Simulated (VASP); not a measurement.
# Sc2Ta3O (R-3m) in VASP: single point with PBE

Aim: the single point of Sc2Ta3O with PBE.

Everything below comes from runs of VASP 6.6.1. Logs are shortened: lines on timing, memory, paths and dates and some standing lists are left out, and cuts for length are marked.

## 1. The cell of the first run

It takes space group R-3m (No. 166, trigonal). Conventional cell: a = 5.964 Å, b = 5.964 Å, c = 9.925 Å, α = 90.00°, β = 90.00°, γ = 120.00°. Within 3.3 Å of Sc (site symmetry 3m) lie 1 Sc at 2.35 Å and 9 Ta at 2.74 to 3.20 Å. Within 3.3 Å of Ta (site symmetry 2/m) lie 2 O at 2.39 Å and 6 Sc at 2.74 to 3.20 Å and 4 Ta at 2.98 Å. Within 3.2 Å of O (site symmetry -3m) lie 6 Ta at 2.39 Å.

## 2. Single point, PBE

Contents of INCAR:

```
SYSTEM = Sc2Ta3O
ALGO     = Normal         ! electronic algorithm
EDIFF    = 1E-6           ! SCF threshold, eV
ENCUT    = 700            ! plane-wave cutoff, eV
GGA      = PE             ! functional
GGA_COMPAT= .FALSE.      
ISIF     = 2              ! what is computed and relaxed
ISMEAR   = 0              ! smearing method
LASPH    = .TRUE.         ! aspherical terms in the spheres
LCHARG   = .FALSE.        ! write CHGCAR
LREAL    = .FALSE.        ! projectors in reciprocal space
LWAVE    = .FALSE.        ! write WAVECAR
NBANDS   = 42             ! bands
NELM     = 120            ! most SCF steps
PREC     = Accurate       ! precision mode
SIGMA    = 0.1            ! smearing width, eV
```

Contents of KPOINTS:

```
k-points
0
G
  12 12 12
  0 0 0
```

Contents of POSCAR:

```
Sc2Ta3O
1.0
    2.9822011829      1.7217746557      3.3082369149
   -2.9822011829      1.7217746557      3.3082369149
    0.0000000000     -3.4435493114      3.3082369149
Sc Ta O
2 3 1
Direct
    0.1182032088      0.1182032088      0.1182032088
    0.8817967912      0.8817967912      0.8817967912
    0.0000000000      0.5000000000      0.5000000000
    0.5000000000      0.5000000000      0.0000000000
    0.5000000000      0.0000000000      0.5000000000
    0.5000000000      0.5000000000      0.5000000000
```

Potentials or basis: VASP PAW PBE potentials, release 64 (Sc_sv, Ta_sv_GW, O).

The run is started by

```sh
$ cat potpaw_PBE.64/Sc_sv/POTCAR potpaw_PBE.64/Ta_sv_GW/POTCAR potpaw_PBE.64/O/POTCAR > POTCAR
$ mpirun -np 1 vasp_std > vasp.out
```

OUTCAR:

```text
SYSTEM = Sc2Ta3O
   EDIFF = 1E-6
   ENCUT = 700
   GGA = PE
   ISIF = 2
   ISMEAR = 0
   LASPH = .TRUE.
   LREAL = .FALSE.
   NELM = 120
   PREC = Accurate

 ion  position               nearest neighbor table
   1  0.118  0.118  0.118-   2 2.35   4 2.74   3 2.74   5 2.74   3 3.20   5 3.20   3 3.20   5 3.20
                             4 3.20   4 3.20
   2  0.882  0.882  0.882-   1 2.35   4 2.74   3 2.74   5 2.74   3 3.20   5 3.20   5 3.20   3 3.20
                             4 3.20   4 3.20
   3  0.000  0.500  0.500-   6 2.39   6 2.39   1 2.74   2 2.74   4 2.98   4 2.98   5 2.98   5 2.98
                             2 3.20   1 3.20   1 3.20   2 3.20
   4  0.500  0.500  0.000-   6 2.39   6 2.39   1 2.74   2 2.74   5 2.98   3 2.98   5 2.98   3 2.98
                             2 3.20   1 3.20   2 3.20   1 3.20
   5  0.500  0.000  0.500-   6 2.39   6 2.39   1 2.74   2 2.74   4 2.98   4 2.98   3 2.98   3 2.98
                             2 3.20   1 3.20   2 3.20   1 3.20
   6  0.500  0.500  0.500-   4 2.39   4 2.39   5 2.39   3 2.39   5 2.39   3 2.39

  LATTYP: Found a trigonal (rhomboedric) cell.
 ALAT       =     4.7751924930
 COS(alpha) =     0.2199506027

  Lattice vectors:

 A1 = (   2.9822011829,   1.7217746557,   3.3082369149)
 A2 = (  -2.9822011829,   1.7217746557,   3.3082369149)
 A3 = (   0.0000000000,  -3.4435493114,   3.3082369149)

Analysis of symmetry for initial positions (statically):
=====================================================================
 Subroutine PRICEL returns:
 Original cell was already a primitive cell.

 Routine SETGRP: Setting up the symmetry group for a
 trigonal (rhombohedral) supercell.

 Subroutine GETGRP returns: Found 12 space group operations
 (whereof 12 operations were pure point group operations)
 out of a pool of 12 trial point group operations.

The static configuration has the point symmetry D_3d.

Analysis of symmetry for dynamics (positions and initial velocities):
=====================================================================
 Subroutine PRICEL returns:
 Original cell was already a primitive cell.

 Routine SETGRP: Setting up the symmetry group for a
 trigonal (rhombohedral) supercell.

 Subroutine GETGRP returns: Found 12 space group operations
 (whereof 12 operations were pure point group operations)
 out of a pool of 12 trial point group operations.

The dynamic configuration has the point symmetry D_3d.

 Subroutine INISYM returns: Found 12 space group operations
 (whereof 12 operations are pure point group operations),
 and found     1 'primitive' translations

----------------------------------------------------------------------------------------

                                     Primitive cell

  volume of cell :     101.9204

  direct lattice vectors                    reciprocal lattice vectors
     2.982201183  1.721774656  3.308236915     0.167661391  0.096799350  0.100758604
    -2.982201183  1.721774656  3.308236915    -0.167661391  0.096799350  0.100758604
     0.000000000 -3.443549311  3.308236915     0.000000000 -0.193598699  0.100758604

  length of vectors
     4.775192493  4.775192493  4.775192493     0.218249290  0.218249290  0.218249290

  position of ions in fractional coordinates (direct lattice)
     0.118203209  0.118203209  0.118203209
     0.881796791  0.881796791  0.881796791
     1.000000000  0.500000000  0.500000000
     0.500000000  0.500000000  0.000000000
     0.500000000  1.000000000  0.500000000
     0.500000000  0.500000000  0.500000000

  ion indices of the primitive-cell ions
   primitive index   ion index
                 1           1
                 2           2
                 3           3
                 4           4
                 5           5
                 6           6

----------------------------------------------------------------------------------------

 KPOINTS: k-points

Automatic generation of k-mesh.
 Grid dimensions read from file:
 generate k-points for:   12   12   12

 Generating k-lattice:

  Cartesian coordinates                     Fractional coordinates (reciprocal lattice)
     0.013971783  0.008066612  0.008396550     0.083333333 -0.000000000  0.000000000
    -0.013971783  0.008066612  0.008396550    -0.000000000  0.083333333  0.000000000
     0.000000000 -0.016133225  0.008396550     0.000000000  0.000000000  0.083333333

  Length of vectors
     0.018187441  0.018187441  0.018187441

  Shift w.r.t. Gamma in fractional coordinates (k-lattice)
     0.000000000  0.000000000  0.000000000

 Subroutine IBZKPT returns following result:
 ===========================================

 Found    189 irreducible k-points:

 Following reciprocal coordinates:
            Coordinates               Weight
  0.000000  0.000000  0.000000      1.000000
  0.083333  0.000000  0.000000      6.000000
  0.166667  0.000000  0.000000      6.000000
  0.250000  0.000000  0.000000      6.000000
  0.333333  0.000000  0.000000      6.000000
  0.416667 -0.000000  0.000000      6.000000
[... 16 lines left out ...]
  0.500000  0.166667 -0.000000     12.000000
 -0.416667  0.166667  0.000000     12.000000
 [... further k-points ...]
   k-points           NKPTS =    189   k-points in BZ     NKDIM =    189   number of bands    NBANDS=     42
   number of dos      NEDOS =    301   number of ions     NIONS =      6
   total plane-waves  NPLWV =  74088
   dimension x,y,z NGX =    42 NGY =   42 NGZ =   42
   dimension x,y,z NGXF=    84 NGYF=   84 NGZF=   84
   ions per type =               2   3   1
   NGX,Y,Z   is equivalent  to a cutoff of  14.62, 14.62, 14.62 a.u.
   NGXF,Y,Z  is equivalent  to a cutoff of  29.24, 29.24, 29.24 a.u.
 SYSTEM =  Sc2Ta3O
   PREC   = accura    normal or accurate (medium, high low for compatibility)
   ISTART =      0    job   : 0-new  1-cont  2-samecut
   ICHARG =      2    charge: 1-file 2-atom 10-const
   ISPIN  =      1    spin polarized calculation?
   LNONCOLLINEAR =      F non collinear calculations
   LSORBIT =      F    spin-orbit coupling
   LASPH  =      T    aspherical Exc in radial PAW
   ENCUT  =  700.0 eV  51.45 Ry    7.17 a.u.  10.30 10.30 10.30*2*pi/ulx,y,z
   NELM   =    120;   NELMIN=  2; NELMDL= -5     # of ELM steps
   EDIFF  = 0.1E-05   stopping-criterion for ELM
   LREAL  =      F    real-space projection
   EDIFFG = 0.1E-04   stopping-criterion for IOM
   NSW    =      0    number of steps for IOM
   IBRION =     -1    ionic relax: 0-MD 1-quasi-New 2-CG
   NFREE  =      0    steps in history (QN), initial steepest desc. (CG)
   ISIF   =      2    stress and relaxation
   ISYM   =      2    0-nonsym 1-usesym 2-fastsym
   POTIM  = 0.5000    time-step for ionic-motion
   TEBEG  =    0.0;   TEEND  =   0.0 temperature during run
   PSTRESS=    0.0 pullay stress
   NELECT =      67.0000    total number of electrons
   NUPDOWN=      -1.0000    fix difference up-down
   EMIN   =  10.00;   EMAX   =-10.00  energy-range for DOS
   EFERMI =   0.00;   METHOD = LEGACY
   ISMEAR =     0;   SIGMA  =   0.10  broadening in eV -4-tet -1-fermi 0-gaus
   EFERMI_NEDOS =   21; number of points for ismear=-14 and -15
   IALGO  =     38    algorithm
   IMIX   =      4    mixing-type and parameters
     AMIX     =   0.40;   BMIX     =  1.00
     AMIX_MAG =   1.60;   BMIX_MAG =  1.00
  volume/ion in A,a.u.               =      16.99       114.63
  Fermi-wavevector in a.u.,A,eV,Ry     =   1.423463  2.689954 27.568748  2.026246
  Thomas-Fermi vector in A             =   2.544058
   LORBIT       =      0    0 simple, 1 ext, 2 COOP (PROOUT), +10 PAW based schemes
   GGA     = PE    functional components
   LHFCALC =     F    Hartree Fock is set to
   AEXX    =    0.0000 exact exchange contribution
   IVDW    =     0    specifies the selected vdW correction
   LEPSILON=     F    determine dielectric tensor
   LRPA    =     F    only Hartree local field effects (RPA)
 non-spin polarized calculation
 Gauss-broadening in eV      SIGMA  =   0.10
  energy-cutoff  :      700.00
  volume of cell :      101.92
 maximum number of plane-waves:      4307
 NGX is ok and might be reduce to    42

 number of electron      67.0000000 magnetization

 Free energy of the ion-electron system (eV)
  ---------------------------------------------------
  ext. energy  EPLUGINS =         0.00000000
  ---------------------------------------------------
  free energy    TOTEN  =       -60.22864547 eV

  energy without entropy =      -60.20739829  energy(sigma->0) =      -60.21802188

 E-fermi :   8.0745     XC(G=0): -12.0216

 val. band max:        8.0699762945   @ k =  -0.2500   0.2500   0.1667
 cond. band min:       8.0745533488   @ k =   0.3333   0.1667   0.0833
 fundamental gap:      0.0045770543
 Fermi energy:         8.0745177132

 k-point     1 :       0.0000    0.0000    0.0000
  band No.  band energies     occupation
      1     -59.9742      2.00000
      2     -59.9281      2.00000
      3     -59.9281      2.00000
      4     -40.2828      2.00000
      5     -39.9441      2.00000
      6     -26.8901      2.00000
[... 34 lines left out ...]
     41      10.5430      0.00000
     42      10.8468      0.00000

 k-point     2 :       0.0833    0.0000    0.0000
  band No.  band energies     occupation
      1     -59.9735      2.00000
      2     -59.9288      2.00000
      3     -59.9281      2.00000
      4     -40.2827      2.00000
      5     -39.9442      2.00000
      6     -26.8830      2.00000
[... 34 lines left out ...]
     41      10.8515      0.00000
     42      10.8853      0.00000

 k-point     3 :       0.1667    0.0000    0.0000
  band No.  band energies     occupation
      1     -59.9715      2.00000
      2     -59.9308      2.00000
      3     -59.9281      2.00000
      4     -40.2824      2.00000
      5     -39.9447      2.00000
      6     -26.8628      2.00000
[... 897 lines left out ...]
      4     -40.2803      2.00000
      5     -39.9474      2.00000
      6     -26.7682      2.00000
[... 34 lines left out ...]
     41      10.7752      0.00000
     42      11.1818      0.00000

 k-point    24 :      -0.4167    0.1667    0.0000
  band No.  band energies     occupation
      1     -59.9568      2.00000
      2     -59.9453      2.00000
      3     -59.9283      2.00000
      4     -40.2803      2.00000
      5     -39.9473      2.00000
      6     -26.7446      2.00000
[... 34 lines left out ...]
     41      10.8193      0.00000
     42      11.2876      0.00000

 [... further k-points ...]

------------------------ aborting loop because EDIFF is reached ----------------------------------------

  FORCE on cell =-STRESS in cart. coord.  units (eV):
  Direction    XX          YY          ZZ          XY          YZ          ZX
  --------------------------------------------------------------------------------------
  -------------------------------------------------------------------------------------
  Total       -0.1075668     -0.1075668      0.0990667      0.0000000     -0.0000000      0.0000000
  in kB       -1.6909378     -1.6909378      1.5573182      0.0000000     -0.0000000      0.0000000
  external PRESSURE =      -0.6081858 kB  Pullay stress =       0.0000000 kB

 VOLUME and BASIS-vectors are now :
 -----------------------------------------------------------------------------
  energy-cutoff  :      700.00
  volume of cell :      101.92
      direct lattice vectors                 reciprocal lattice vectors
     2.982201183  1.721774656  3.308236915     0.167661391  0.096799350  0.100758604
    -2.982201183  1.721774656  3.308236915    -0.167661391  0.096799350  0.100758604
     0.000000000 -3.443549311  3.308236915     0.000000000 -0.193598699  0.100758604

 POSITION                                       TOTAL-FORCE (eV/Angst)
 -----------------------------------------------------------------------------------
      0.00000      0.00000      1.17313        -0.000000      0.000000      0.062212
      0.00000      0.00000      8.75158        -0.000000      0.000000     -0.062212
     -1.49110     -0.86089      3.30824        -0.000000      0.000000     -0.000000
      0.00000      1.72177      3.30824         0.000000      0.000000     -0.000000
      1.49110     -0.86089      3.30824         0.000000      0.000000      0.000000
      0.00000      0.00000      4.96236        -0.000000     -0.000000     -0.000000
 -----------------------------------------------------------------------------------
    total drift:                                0.000000      0.000000     -0.000000

  FREE ENERGIE OF THE ION-ELECTRON SYSTEM (eV)
  ---------------------------------------------------
  free  energy   TOTEN  =       -60.2286454669 eV

  energy  without entropy=      -60.2073982863  energy(sigma->0) =      -60.21802188
```

Run time: 13 min. Hardware: 1 thread of Intel Xeon 6975P-C (Granite Rapids), shared host; peak memory 1.1 GiB.

What came out:

| Quantity | Value |
| --- | --- |
| Free energy | -60.2286 eV |
| Pressure | -0.1 GPa |
| Largest force | 0.062 eV/Å |
| Band gap on the k mesh | zero (an odd number of electrons rules out a gap without spin polarisation) |

Forces in eV/Å, atoms in the order of the input:
```
Sc   0.000  0.000  0.062
Sc   0.000  0.000 -0.062
Ta   0.000  0.000  0.000
Ta   0.000  0.000  0.000
Ta   0.000  0.000  0.000
O    0.000  0.000  0.000
```

Caveat: spin-orbit coupling is left out, which moves the levels of the heavy elements.
